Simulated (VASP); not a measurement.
# SiNi3 (Pm-3m) in VASP: further runs

SiNi3 is run at these levels: PBE; tasks: single point.

Program: VASP 6.6.1. These are calculated values, not measurements. Logs are shortened: lines on timing, memory, paths and dates and some standing lists are left out, and cuts for length are marked.

### Step 1. The cell of the first run

Symmetry: Pm-3m, No. 221, cubic system. The conventional cell has a = 3.315 Å, b = 3.315 Å, c = 3.315 Å, α = 90.00°, β = 90.00°, γ = 90.00°. Si (site symmetry m-3m) has 12 Ni at 2.34 Å within 3.1 Å. Within 3.1 Å of Ni (site symmetry 4/mmm) lie 4 Si at 2.34 Å and 8 Ni at 2.34 Å.

### Step 2. Single point, PBE (9.11 Å³/atom)

INCAR reads:

```
SYSTEM = SiNi3
  PREC = Accurate
  ENCUT = 600
  EDIFF = 1E-6
  ISMEAR = -1
  SIGMA = 0.05
  LREAL = .FALSE.
  LASPH = .TRUE.
  NELM = 120
  ALGO = Normal
  ISIF = 2
  LWAVE = .FALSE.
  LCHARG = .FALSE.
  GGA = PE
  NBANDS = 25
  GGA_COMPAT = .FALSE.
```

KPOINTS reads:

```
Automatic mesh
0
G
  7 7 7
  0 0 0
```

POSCAR reads:

```
SiNi3
1.0
    3.3152771549      0.0000000000      0.0000000000
    0.0000000000      3.3152771549      0.0000000000
    0.0000000000      0.0000000000      3.3152771549
Si Ni
1 3
Direct
    0.0000000000      0.0000000000      0.0000000000
    0.0000000000      0.5000000000      0.5000000000
    0.5000000000      0.0000000000      0.5000000000
    0.5000000000      0.5000000000      0.0000000000
```

Potentials or basis: VASP PAW PBE potentials, release 64 (Si, Ni).

Run with:

```bash
$ cat potpaw_PBE.64/Si/POTCAR potpaw_PBE.64/Ni/POTCAR > POTCAR
$ mpirun -np 1 vasp_std > vasp.out
```

OUTCAR:

```text
SYSTEM = SiNi3
   PREC = Accurate
   ENCUT = 600
   EDIFF = 1E-6
   ISMEAR = -1
   LREAL = .FALSE.
   LASPH = .TRUE.
   NELM = 120
   ISIF = 2
   GGA = PE

 ion  position               nearest neighbor table
   1  0.000  0.000  0.000-   2 2.34   3 2.34   4 2.34   2 2.34   3 2.34   2 2.34   4 2.34   2 2.34
                             3 2.34   4 2.34   3 2.34   4 2.34
   2  0.000  0.500  0.500-   1 2.34   3 2.34   4 2.34   1 2.34   4 2.34   1 2.34   3 2.34   1 2.34
                             3 2.34   4 2.34   4 2.34   3 2.34
   3  0.500  0.000  0.500-   1 2.34   2 2.34   4 2.34   1 2.34   4 2.34   2 2.34   4 2.34   4 2.34
                             1 2.34   2 2.34   1 2.34   2 2.34
   4  0.500  0.500  0.000-   1 2.34   2 2.34   3 2.34   2 2.34   3 2.34   1 2.34   3 2.34   3 2.34
                             1 2.34   2 2.34   2 2.34   1 2.34

  LATTYP: Found a simple cubic cell.
 ALAT       =     3.3152771549

  Lattice vectors:

 A1 = (   3.3152771549,   0.0000000000,   0.0000000000)
 A2 = (   0.0000000000,   3.3152771549,   0.0000000000)
 A3 = (   0.0000000000,   0.0000000000,   3.3152771549)

Analysis of symmetry for initial positions (statically):
=====================================================================
 Subroutine PRICEL returns:
 Original cell was already a primitive cell.

 Routine SETGRP: Setting up the symmetry group for a
 simple cubic supercell.

 Subroutine GETGRP returns: Found 48 space group operations
 (whereof 48 operations were pure point group operations)
 out of a pool of 48 trial point group operations.

The static configuration has the point symmetry O_h .

Analysis of symmetry for dynamics (positions and initial velocities):
=====================================================================
 Subroutine PRICEL returns:
 Original cell was already a primitive cell.

 Routine SETGRP: Setting up the symmetry group for a
 simple cubic supercell.

 Subroutine GETGRP returns: Found 48 space group operations
 (whereof 48 operations were pure point group operations)
 out of a pool of 48 trial point group operations.

The dynamic configuration has the point symmetry O_h .

 Subroutine INISYM returns: Found 48 space group operations
 (whereof 48 operations are pure point group operations),
 and found     1 'primitive' translations

----------------------------------------------------------------------------------------
[... 90 lines left out ...]
   ENCUT  =  600.0 eV  44.10 Ry    6.64 a.u.   6.62  6.62  6.62*2*pi/ulx,y,z
   NELM   =    120;   NELMIN=  2; NELMDL= -5     # of ELM steps
   EDIFF  = 0.1E-05   stopping-criterion for ELM
   LREAL  =      F    real-space projection
   EDIFFG = 0.1E-04   stopping-criterion for IOM
   NSW    =      0    number of steps for IOM
   IBRION =     -1    ionic relax: 0-MD 1-quasi-New 2-CG
   NFREE  =      0    steps in history (QN), initial steepest desc. (CG)
   ISIF   =      2    stress and relaxation
   ISYM   =      2    0-nonsym 1-usesym 2-fastsym
   POTIM  = 0.5000    time-step for ionic-motion
   TEBEG  =    0.0;   TEEND  =   0.0 temperature during run
   PSTRESS=    0.0 pullay stress
   NELECT =      34.0000    total number of electrons
   NUPDOWN=      -1.0000    fix difference up-down
   EMIN   =  10.00;   EMAX   =-10.00  energy-range for DOS
   EFERMI =   0.00;   METHOD = LEGACY
   ISMEAR =    -1;   SIGMA  =   0.05  broadening in eV -4-tet -1-fermi 0-gaus
   EFERMI_NEDOS =   21; number of points for ismear=-14 and -15
   IALGO  =     38    algorithm
   IMIX   =      4    mixing-type and parameters
     AMIX     =   0.40;   BMIX     =  1.00
     AMIX_MAG =   1.60;   BMIX_MAG =  1.00
  volume/ion in A,a.u.               =       9.11        61.47
  Fermi-wavevector in a.u.,A,eV,Ry     =   1.599735  3.023060 34.819364  2.559151
  Thomas-Fermi vector in A             =   2.696981
   LORBIT       =      0    0 simple, 1 ext, 2 COOP (PROOUT), +10 PAW based schemes
   GGA     = PE    functional components
   LHFCALC =     F    Hartree Fock is set to
   AEXX    =    0.0000 exact exchange contribution
   IVDW    =     0    specifies the selected vdW correction
   LEPSILON=     F    determine dielectric tensor
   LRPA    =     F    only Hartree local field effects (RPA)
 non-spin polarized calculation
  energy-cutoff  :      600.00
  volume of cell :       36.44
 maximum number of plane-waves:      1235
 NGX is ok and might be reduce to    28

 number of electron      33.9999997 magnetization

 Free energy of the ion-electron system (eV)
  ---------------------------------------------------
  ext. energy  EPLUGINS =         0.00000000
  ---------------------------------------------------
  free energy    TOTEN  =       -22.75337791 eV

  energy without entropy =      -22.74366428  energy(sigma->0) =      -22.74852110

 E-fermi :  13.4061     XC(G=0): -14.0490

 val. band max:       13.3018162438   @ k =   0.1429   0.1429   0.1429
 cond. band min:      13.4488964566   @ k =   0.0000   0.0000   0.0000
 fundamental gap:      0.1470802128
 Fermi energy:        13.4061240518

 k-point     1 :       0.0000    0.0000    0.0000
  band No.  band energies     occupation
      1       0.0524      2.00000
      2       7.3165      2.00000
      3       8.2167      2.00000
      4       8.2167      2.00000
      5       8.8598      2.00000
      6       8.8598      2.00000
[... 549 lines left out ...]
     24      29.5485      0.00000
     25      29.5485      0.00000

------------------------ aborting loop because EDIFF is reached ----------------------------------------

  FORCE on cell =-STRESS in cart. coord.  units (eV):
  Direction    XX          YY          ZZ          XY          YZ          ZX
  --------------------------------------------------------------------------------------
  -------------------------------------------------------------------------------------
  Total       12.0198580     12.0198580     12.0198580     -0.0000000     -0.0000000      0.0000000
  in kB      528.5065756    528.5065756    528.5065756     -0.0000000     -0.0000000      0.0000000
  external PRESSURE =     528.5065756 kB  Pullay stress =       0.0000000 kB

 VOLUME and BASIS-vectors are now :
 -----------------------------------------------------------------------------
  energy-cutoff  :      600.00
  volume of cell :       36.44
      direct lattice vectors                 reciprocal lattice vectors
     3.315277155  0.000000000  0.000000000     0.301633907  0.000000000  0.000000000
     0.000000000  3.315277155  0.000000000     0.000000000  0.301633907  0.000000000
     0.000000000  0.000000000  3.315277155     0.000000000  0.000000000  0.301633907

 POSITION                                       TOTAL-FORCE (eV/Angst)
 -----------------------------------------------------------------------------------
      0.00000      0.00000      0.00000         0.000000      0.000000      0.000000
      0.00000      1.65764      1.65764         0.000000      0.000000      0.000000
      1.65764      0.00000      1.65764         0.000000      0.000000      0.000000
      1.65764      1.65764      0.00000         0.000000      0.000000      0.000000
 -----------------------------------------------------------------------------------
    total drift:                                0.000000      0.000000      0.000000

  FREE ENERGIE OF THE ION-ELECTRON SYSTEM (eV)
  ---------------------------------------------------
  free  energy   TOTEN  =       -22.7533779062 eV

  energy  without entropy=      -22.7436642846  energy(sigma->0) =      -22.74852110
```

OSZICAR:

```text
N       E                     dE             d eps       ncg     rms          rms(c)
DAV:   1     0.220553180440E+03    0.22055E+03   -0.17045E+04  1024   0.213E+03
DAV:   2    -0.136167277226E+02   -0.23417E+03   -0.22023E+03  1000   0.361E+02
DAV:   3    -0.263977602246E+02   -0.12781E+02   -0.12319E+02  1109   0.108E+02
DAV:   4    -0.266214650516E+02   -0.22370E+00   -0.22330E+00  1098   0.133E+01
DAV:   5    -0.266282370399E+02   -0.67720E-02   -0.67710E-02  1253   0.216E+00    0.241E+01
DAV:   6    -0.251540682367E+02    0.14742E+01   -0.26749E+01  1165   0.982E+01    0.139E+01
DAV:   7    -0.229007391878E+02    0.22533E+01   -0.83730E+00  1175   0.531E+01    0.597E+00
DAV:   8    -0.227644407565E+02    0.13630E+00   -0.26867E-01  1380   0.642E+00    0.134E+00
DAV:   9    -0.227548799283E+02    0.95608E-02   -0.14861E-02  1476   0.132E+00    0.481E-01
DAV:  10    -0.227534300236E+02    0.14499E-02   -0.13183E-03  1313   0.363E-01    0.148E-01
DAV:  11    -0.227534053880E+02    0.24636E-04   -0.21787E-04  1060   0.129E-01    0.481E-02
DAV:  12    -0.227533849647E+02    0.20423E-04   -0.18130E-05  1083   0.437E-02    0.196E-02
DAV:  13    -0.227533796881E+02    0.52765E-05   -0.61210E-06  1221   0.443E-02    0.775E-03
DAV:  14    -0.227533776808E+02    0.20073E-05   -0.17601E-06   682   0.152E-02    0.275E-03
DAV:  15    -0.227533779062E+02   -0.22539E-06   -0.12530E-07   511   0.320E-03
   1 F= -.22753378E+02 E0= -.22748521E+02  d E =-.971362E-02
```

stdout:

```text
POSCAR found type information on POSCAR SiNi
 POSCAR found :  2 types and       4 ions
 scaLAPACK will be used
 LDA part: xc-table for (Slater+PW92), standard interpolation
 POSCAR, INCAR and KPOINTS ok, starting setup
 FFT: planning ... GRIDC
 FFT: planning ... GRID_SOFT
 FFT: planning ... GRID
 WAVECAR not read
 entering main loop
```

Wall time 22 s (1 thread of Intel Xeon 8481C, shared host); peak memory 0.16 GiB.

What came out:

```
Free energy            : -22.7534 eV
Pressure               : 52.9 GPa
Band gap on the k mesh : zero (bands 17 and 18 overlap by 0.24 eV)
```

Caveat: the cell stands under pressure. Spin polarisation is off, so any magnetic state and its effect on volume and gap are missing.

### Step 3. Single point, PBE (10.44 Å³/atom)

This run uses another cell than the first one, of 10.44 Å³/atom.

INCAR reads:

```
  ALGO = Normal
  EDIFF = 1E-6
  ENCUT = 600
  GGA = PE
  GGA_COMPAT = False
  ISIF = 2
  ISMEAR = -1
  LASPH = True
  LCHARG = False
  LREAL = False
  LWAVE = False
  NBANDS = 25
  NELM = 120
  PREC = Accurate
  SIGMA = 0.05
```

KPOINTS reads:

```
k-points
0
Gamma
  7 7 7
```

POSCAR reads:

```
SiNi3
1.0
    3.4696939971      0.0000000000      0.0000000000
    0.0000000000      3.4696939971      0.0000000000
    0.0000000000      0.0000000000      3.4696939971
Si Ni
1 3
Direct
    0.0000000000      0.0000000000      0.0000000000
    0.0000000000      0.5000000000      0.5000000000
    0.5000000000      0.0000000000      0.5000000000
    0.5000000000      0.5000000000      0.0000000000
```

Potentials or basis: VASP PAW PBE potentials, release 64 (Si, Ni).

Run with:

```bash
$ cat potpaw_PBE.64/Si/POTCAR potpaw_PBE.64/Ni/POTCAR > POTCAR
$ mpirun -np 1 vasp_std > vasp.out
```

OUTCAR:

```text
EDIFF = 1E-6
   ENCUT = 600
   GGA = PE
   ISIF = 2
   ISMEAR = -1
   LASPH = True
   LREAL = False
   NELM = 120
   PREC = Accurate

 ion  position               nearest neighbor table
   1  0.000  0.000  0.000-   2 2.45   3 2.45   4 2.45   2 2.45   3 2.45   2 2.45   4 2.45   2 2.45
                             3 2.45   4 2.45   3 2.45   4 2.45
   2  0.000  0.500  0.500-   1 2.45   3 2.45   4 2.45   1 2.45   4 2.45   1 2.45   3 2.45   1 2.45
                             3 2.45   4 2.45   4 2.45   3 2.45
   3  0.500  0.000  0.500-   1 2.45   2 2.45   4 2.45   1 2.45   4 2.45   2 2.45   4 2.45   4 2.45
                             1 2.45   2 2.45   1 2.45   2 2.45
   4  0.500  0.500  0.000-   1 2.45   2 2.45   3 2.45   2 2.45   3 2.45   1 2.45   3 2.45   3 2.45
                             1 2.45   2 2.45   2 2.45   1 2.45

  LATTYP: Found a simple cubic cell.
 ALAT       =     3.4696939971

  Lattice vectors:

 A1 = (   3.4696939971,   0.0000000000,   0.0000000000)
 A2 = (   0.0000000000,   3.4696939971,   0.0000000000)
 A3 = (   0.0000000000,   0.0000000000,   3.4696939971)

Analysis of symmetry for initial positions (statically):
=====================================================================
[... 174 lines left out ...]
 cond. band min:      11.1666603008   @ k =   0.0000   0.0000   0.0000
 fundamental gap:      0.1203446981
 Fermi energy:        11.1406295973

 k-point     1 :       0.0000    0.0000    0.0000
  band No.  band energies     occupation
      1      -1.0454      2.00000
      2       6.0593      2.00000
      3       6.8913      2.00000
      4       6.8913      2.00000
      5       7.4325      2.00000
      6       7.4325      2.00000
[... 549 lines left out ...]
     24      26.1523      0.00000
     25      26.1523      0.00000

------------------------ aborting loop because EDIFF is reached ----------------------------------------

  FORCE on cell =-STRESS in cart. coord.  units (eV):
  Direction    XX          YY          ZZ          XY          YZ          ZX
  --------------------------------------------------------------------------------------
  -------------------------------------------------------------------------------------
  Total        1.8511361      1.8511361      1.8511361      0.0000000      0.0000000      0.0000000
  in kB       71.0027881     71.0027881     71.0027881      0.0000000      0.0000000      0.0000000
  external PRESSURE =      71.0027881 kB  Pullay stress =       0.0000000 kB

 VOLUME and BASIS-vectors are now :
 -----------------------------------------------------------------------------
  energy-cutoff  :      600.00
  volume of cell :       41.77
      direct lattice vectors                 reciprocal lattice vectors
     3.469693997  0.000000000  0.000000000     0.288209854  0.000000000  0.000000000
     0.000000000  3.469693997  0.000000000     0.000000000  0.288209854  0.000000000
     0.000000000  0.000000000  3.469693997     0.000000000  0.000000000  0.288209854

 POSITION                                       TOTAL-FORCE (eV/Angst)
 -----------------------------------------------------------------------------------
      0.00000      0.00000      0.00000         0.000000      0.000000      0.000000
      0.00000      1.73485      1.73485         0.000000      0.000000      0.000000
      1.73485      0.00000      1.73485         0.000000      0.000000      0.000000
      1.73485      1.73485      0.00000         0.000000      0.000000      0.000000
 -----------------------------------------------------------------------------------
    total drift:                                0.000000      0.000000      0.000000

  FREE ENERGIE OF THE ION-ELECTRON SYSTEM (eV)
  ---------------------------------------------------
  free  energy   TOTEN  =       -23.6627077228 eV

  energy  without entropy=      -23.6497445471  energy(sigma->0) =      -23.65622613
```

OSZICAR:

```text
N       E                     dE             d eps       ncg     rms          rms(c)
DAV:   1     0.210178763080E+03    0.21018E+03   -0.16813E+04  1016   0.202E+03
DAV:   2    -0.152879245809E+02   -0.22547E+03   -0.21229E+03  1000   0.346E+02
DAV:   3    -0.272069941241E+02   -0.11919E+02   -0.11454E+02  1163   0.103E+02
DAV:   4    -0.274200836098E+02   -0.21309E+00   -0.21259E+00  1129   0.125E+01
DAV:   5    -0.274263598281E+02   -0.62762E-02   -0.62753E-02  1271   0.198E+00    0.202E+01
DAV:   6    -0.270157099227E+02    0.41065E+00   -0.32243E+01  1159   0.103E+02    0.166E+01
DAV:   7    -0.237598071134E+02    0.32559E+01   -0.11020E+01  1167   0.572E+01    0.420E+00
DAV:   8    -0.236761578098E+02    0.83649E-01   -0.33764E-01  1210   0.523E+00    0.124E+00
DAV:   9    -0.236643931812E+02    0.11765E-01   -0.16176E-02  1462   0.157E+00    0.447E-01
DAV:  10    -0.236627326450E+02    0.16605E-02   -0.18616E-03  1275   0.369E-01    0.111E-01
DAV:  11    -0.236627262967E+02    0.63483E-05   -0.20902E-04  1313   0.191E-01    0.432E-02
DAV:  12    -0.236627128302E+02    0.13466E-04   -0.29937E-05  1075   0.629E-02    0.156E-02
DAV:  13    -0.236627093216E+02    0.35086E-05   -0.48956E-06  1254   0.182E-02    0.702E-03
DAV:  14    -0.236627076951E+02    0.16265E-05   -0.66093E-07   556   0.726E-03    0.223E-03
DAV:  15    -0.236627077228E+02   -0.27789E-07   -0.86513E-08   517   0.287E-03
   1 F= -.23662708E+02 E0= -.23656226E+02  d E =-.129632E-01
```

stdout:

```text
POSCAR found type information on POSCAR SiNi
 POSCAR found :  2 types and       4 ions
 scaLAPACK will be used
 LDA part: xc-table for (Slater+PW92), standard interpolation
 POSCAR, INCAR and KPOINTS ok, starting setup
 FFT: planning ... GRIDC
 FFT: planning ... GRID_SOFT
 FFT: planning ... GRID
 WAVECAR not read
 entering main loop
```

It took 26 s on 1 thread of Intel Xeon 8481C, shared host; peak memory 0.16 GiB.

What came out:

```
Free energy            : -23.6627 eV
Pressure               : 7.1 GPa
Band gap on the k mesh : zero (bands 17 and 18 overlap by 0.19 eV)
```

Caveat: the cell stands under pressure.

### Step 4. Single point, PBE (9.78 Å³/atom)

This run uses another cell than the first one, of 9.78 Å³/atom.

INCAR reads:

```
PREC = Accurate
ENCUT = 600
EDIFF = 1E-6
ISMEAR = -1
SIGMA = 0.05
LREAL = False
LASPH = True
NELM = 120
ALGO = Normal
ISIF = 2
LWAVE = False
LCHARG = False
GGA = PE
NBANDS = 25
GGA_COMPAT = False
```

KPOINTS reads:

```
regular mesh
0
Gamma
  7 7 7
```

POSCAR reads:

```
SiNi3
1.0
    3.3942418267      0.0000000000      0.0000000000
    0.0000000000      3.3942418267      0.0000000000
    0.0000000000      0.0000000000      3.3942418267
Si Ni
1 3
Direct
    0.0000000000      0.0000000000      0.0000000000
    0.0000000000      0.5000000000      0.5000000000
    0.5000000000      0.0000000000      0.5000000000
    0.5000000000      0.5000000000      0.0000000000
```

Run with:

```bash
$ cat potpaw_PBE.64/Si/POTCAR potpaw_PBE.64/Ni/POTCAR > POTCAR
$ mpirun -np 1 vasp_std > vasp.out
```

Wall time 42 s (1 thread of Intel Xeon 8481C, shared host); peak memory 0.16 GiB.

It converged, with:

```yaml
Free_energy: -23.3963 eV
Pressure: 25.9 GPa
Band_gap_on_the_k_mesh: zero (bands 17 and 18 overlap by 0.21 eV)
```

Levels at points of the mesh, in eV from the Fermi level:
```tsv
k point	band 13	band 14	band 15	band 16	band 17	band 18	band 19	band 20	band 21	band 22
(0.00, 0.00, 0.00)	-1.01	-0.73	-0.73	-0.34	0.03	0.03	0.03	5.77	6.79	6.79
```

Caveat: the cell stands under pressure. Spin polarisation is off, so any magnetic state and its effect on volume and gap are missing.

### Step 5. Single point, PBE (9.78 Å³/atom)

This run uses another cell than the first one, of 9.78 Å³/atom.

INCAR reads:

```
SYSTEM = SiNi3
ALGO     = Normal         ! electronic algorithm
EDIFF    = 1E-6           ! SCF threshold, eV
ENCUT    = 600            ! plane-wave cutoff, eV
GGA      = PE             ! functional
GGA_COMPAT= .False.      
ISIF     = 2              ! what is computed and relaxed
ISMEAR   = -1             ! smearing method
LASPH    = .True.         ! aspherical terms in the spheres
LCHARG   = .False.        ! write CHGCAR
LREAL    = .False.        ! projectors in reciprocal space
LWAVE    = .False.        ! write WAVECAR
NBANDS   = 25             ! bands
NELM     = 120            ! most SCF steps
PREC     = Accurate       ! precision mode
SIGMA    = 0.05           ! smearing width, eV
```

KPOINTS reads:

```
k-points
0
Gamma
  7 7 7
  0 0 0
```

POSCAR is that of step 4.

Run with:

```bash
$ cat potpaw_PBE.64/Si/POTCAR potpaw_PBE.64/Ni/POTCAR > POTCAR
$ mpirun -np 1 vasp_std > vasp.out
```

It took 42 s on 1 thread of Intel Xeon 8481C, shared host; peak memory 0.16 GiB.

The run converged. Its results:

| Item | Value |
| --- | --- |
| Free energy | -23.3963 eV |
| Pressure | 25.9 GPa |
| Band gap on the k mesh | zero (bands 17 and 18 overlap by 0.21 eV) |

Levels at points of the mesh, in eV from the Fermi level:
```
           k point  band 15  band 16  band 17  band 18  band 19  band 20
(0.00, 0.00, 0.00)    -0.73    -0.34     0.03     0.03     0.03     5.77
```

Caveat: the cell stands under pressure. Spin polarisation is off, so any magnetic state and its effect on volume and gap are missing.

### Step 6. The runs side by side

| cell | gap on the mesh (eV) | pressure (GPa) |
| --- | --- | --- |
| a = 3.315 Å, 4 atoms | none | 52.9 |
| a = 3.470 Å, 4 atoms | none | 7.1 |
| a = 3.394 Å, 4 atoms | none | 25.9 |

Alike in all rows: task single point; level PBE; potentials or basis VASP PAW PBE potentials, release 64 (Si, Ni); no spin polarisation; k mesh 7 × 7 × 7; cutoff (eV) 600; smearing fermi-dirac 0.05 eV.

Caveats: the cell stands under pressure.

Absolute energies hang on the potentials; compare differences alone.

The gap in the log of VASP goes by the Fermi energy; the results here count the filled bands.